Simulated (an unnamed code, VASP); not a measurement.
## One calculation of In5AgSe8, two programs

```
In Ag Se
1.0
     5.77849    0.00000    0.00000
     0.00000    5.77849    0.00000
     0.00000    0.00000   11.66082
In Ag Se
5 1 8
Direct
  0.00000 0.50000 0.25564
  0.50000 0.00000 0.74436
  0.00000 0.50000 0.74436
  0.50000 0.00000 0.25564
  0.50000 0.50000 0.00000
  0.00000 0.00000 0.50000
  0.22182 0.22182 0.11084
  0.22182 0.77818 0.88916
  0.77818 0.77818 0.11084
  0.77818 0.22182 0.88916
  0.72323 0.72323 0.61265
  0.72323 0.27677 0.38735
  0.27677 0.27677 0.61265
  0.27677 0.72323 0.38735
```

Alike in both runs: functional PBEsol; k mesh 6 × 6 × 3; occupations fermi-dirac, width 0.1 eV; no spin polarisation.

The unnamed code relaxed the structure, and its values are those at the end. VASP's run is a single point on that final structure, the one shown.

|  | VASP | unnamed code |
| --- | --- | --- |
| version | VASP 6.6.1 | unnamed code |
| potentials or method | VASP PAW PBE potentials, release 64 (In_d, Ag, Se), cutoff 520 eV | PAW plane waves |
| valence electrons in the cell | 124 | 212 |

```tsv
	VASP	unnamed code	unnamed code less VASP
gap on the k mesh at the Fermi level (eV)	none	none	-
pressure (GPa)	0.1	0.0	-0.07
rms of the force components (eV/Å)	0.005	0.001	-0.0046
```

VASP's potentials were made for PBE, not for PBEsol, and the unnamed code warns of the same on its side. A gap of «none» marks a metal or a gap that the smearing closes. VASP's potentials hold 124 valence electrons a cell and the unnamed code's 212, so a difference there can come from the potentials and not from the codes.

Time and hardware:

|  | unnamed code | VASP |
| --- | --- | --- |
| wall time | 51 s | not given |
| run on | 4 threads | 1 core |
| processor | AMD EPYC 9R45 (Zen 5) | Intel Xeon 6975P-C (Granite Rapids) |
| launch command | `dft run input.yaml --threads 4 --pin off --max-ram 10240MiB --backend cpu --events-out ev --progress --plain --runs-dir out` | `mpirun -np 1 vasp_std > vasp.out` |

Each time is that of a single run on a shared host, so it is rough. The unnamed code's time covers its whole relaxation, of 6 steps. The unnamed code was a development build.
